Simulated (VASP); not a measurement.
A run of VASP 6.6.1:

INCAR

```
SYSTEM = Si
ALGO = Normal
EDIFF = 1E-6
ENCUT = 400
GGA = PE
GGA_COMPAT = .FALSE.
ISIF = 2
ISMEAR = 0
IVDW = 12
LASPH = .TRUE.
LCHARG = .FALSE.
LREAL = .FALSE.
LWAVE = .FALSE.
NBANDS = 48
NELM = 120
PREC = Accurate
SIGMA = 0.05
```

File KPOINTS:

```
k-points
0
G
  2 2 2
  0 0 0
```

Contents of POSCAR:

```
Si
1.0
    0.0000000000      5.4300000000      5.4300000000
    5.4300000000      0.0000000000      5.4300000000
    5.4300000000      5.4300000000      0.0000000000
Si
17
Direct
    0.0085958564     -0.0140895948      0.0059606814
    0.1202795580      0.1163372007      0.1519825046
   -0.0495883978      0.0188788214      0.5189267035
    0.1193671271      0.1177906998      0.6180120626
    0.0091430939      0.5056097606      0.0057101289
    0.1569412523      0.6165003683      0.1165788214
    0.0086887661      0.5058650092      0.4860132597
    0.1204715470      0.6519923573      0.6163577348
    0.4985464088     -0.0030173112      0.0144151013
    0.6368301105      0.1184785451      0.1262792818
    0.4974204420     -0.0021755064      0.4978263352
    0.5762430939      0.1437909761      0.6437896869
    0.5308348987      0.4920936464     -0.0079468692
    0.6375288214      0.6255538674      0.1254866483
    0.4987239411      0.5143896869      0.4969009208
    0.6369134438      0.6262885820      0.6184410681
    0.1798295580      0.2761494475      0.7760746777
```

Potentials or basis: VASP PAW PBE potentials, release 64 (Si).

Launch:

```bash
$ cat potpaw_PBE.64/Si/POTCAR > POTCAR
$ mpirun -np 1 vasp_std > vasp.out
```

Hardware: 1 thread of Intel Xeon 8481C, with other jobs on the host.

Q: Estimate the wall time of this run.

A: It took 2.3 min on 1 thread of Intel Xeon 8481C (shared host), peak memory 0.34 GiB. Counts: scf iterations 14, k points 8.
